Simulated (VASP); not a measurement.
Write the native input for VASP 6.6.1 that does the following.

```yaml
Task: single point
Functional: LDA
Potentials_or_basis: VASP PAW LDA potentials, release 64 (Si)
Cutoff: 520 eV
k_mesh: 8 × 8 × 8
Occupations: gaussian, width 0.15 eV
Spin: no spin polarisation
Dipole_correction: no
Further_INCAR_settings: ALGO = Fast; EDIFF = 1e-06; NBANDS = 26
```

The structure of Si lies in POSCAR:

```
Si
1.0
   -3.1851837070      3.1851837070      3.3822053796
    3.1851837070     -3.1851837070      3.3822053796
    3.1851837070      3.1851837070     -3.3822053796
Si
8
Direct
    0.2044837085      0.2044837085      0.2044837085
    0.5000000000      0.0000000000      0.2955162915
    0.2955162915      0.5000000000      0.0000000000
    0.0000000000      0.2955162915      0.5000000000
    0.7955162915      0.7955162915      0.7955162915
    0.5000000000      0.0000000000      0.7044837085
    0.7044837085      0.5000000000      0.0000000000
    0.0000000000      0.7044837085      0.5000000000
```

This cell differs from its parent crystal: strain -0.030 along x and y, +0.030 along z.

The input as run:

INCAR

```
SYSTEM = Si
  ALGO = Fast
  EDIFF = 1E-6
  ENCUT = 520
  ISIF = 2
  ISMEAR = 0
  LASPH = .True.
  LCHARG = .True.
  LELF = .True.
  LREAL = .False.
  LVHAR = .True.
  LWAVE = .False.
  NBANDS = 26
  NELM = 100
  PREC = Accurate
  SIGMA = 0.15
```

KPOINTS

```
k-points
0
Gamma
  8 8 8
  0 0 0
```

Potentials or basis: VASP PAW LDA potentials, release 64 (Si).

Launch:

```sh
$ cat potpaw_LDA.64/Si/POTCAR > POTCAR
$ mpirun -np 1 vasp_std > vasp.out
```

Results of the run:

| Item | Value |
| --- | --- |
| Pressure | 3.7 GPa |
| Largest force | 0.485 eV/Å |
| Band gap on the k mesh | zero (bands 16 and 17 overlap by 0.35 eV) |

Caveat: the cell differs from its parent crystal (strain -0.030 along x and y, +0.030 along z); the stress differs along the axes, from -3 to 7 GPa; semilocal functionals underestimate gaps, and a narrow one can read as zero.

Run time: 8.3 min on 1 thread of Oxide Virtual Turin-like Processor (shared host), peak memory 0.32 GiB.
